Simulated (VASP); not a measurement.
Here is a VASP 6.6.1 calculation.

Contents of INCAR:

```
PREC = Accurate
ENCUT = 600
EDIFF = 1E-6
ISMEAR = 0
SIGMA = 0.15
LREAL = False
LASPH = True
NELM = 120
ALGO = Normal
ISIF = 2
LWAVE = False
LCHARG = False
GGA = PE
NBANDS = 31
GGA_COMPAT = False
```

Contents of KPOINTS:

```
Automatic mesh
0
Gamma
  3 3 3
```

File POSCAR:

```
CsZnSbO3
1.0
    5.9857514317      0.0000000000      0.0000000000
   -2.9928757158      5.1838128006      0.0000000000
    0.0000000000      0.0000000000      3.1164852488
Cs Zn Sb O
1 1 1 3
Direct
    0.0000000000      0.0000000000      0.0000000000
    0.6666666667      0.3333333333      0.0000000000
    0.3333333333      0.6666666667      0.0000000000
    0.5051420731      0.0102841462      0.5000000000
    0.9897158538      0.4948579269      0.5000000000
    0.5051420731      0.4948579269      0.5000000000
```

Potentials or basis: VASP PAW PBE potentials, release 64 (Cs_sv, Zn, Sb, O).

The run is started by

```bash
$ cat potpaw_PBE.64/Cs_sv/POTCAR potpaw_PBE.64/Zn/POTCAR potpaw_PBE.64/Sb/POTCAR potpaw_PBE.64/O/POTCAR > POTCAR
$ mpirun -np 1 vasp_std > vasp.out
```

Q: What does it give for the largest force?

A: 0.055 eV/Å.

Q: What does it give for the band gap on the k mesh?

A: 1.35 eV (least direct gap 1.63 eV).

Q: Predict the pressure.

A: -0.4 GPa.

Forces on the atoms (eV/Å):
```
Cs   0.000  0.000  0.000
Zn   0.000  0.000  0.000
Sb   0.000  0.000  0.000
O    0.000 -0.055  0.000
O    0.048  0.028  0.000
O   -0.048  0.028  0.000
```

Caveat: the k points lie up to 0.67 Å⁻¹ apart; spin-orbit coupling is left out, which moves the levels of the heavy elements. A k mesh can miss the band edges.

Run time: the PBE single point behind this (6 atoms in its input) took 52 s (wall time) on one MPI rank of Intel Xeon 8481C. The host was shared with other jobs.
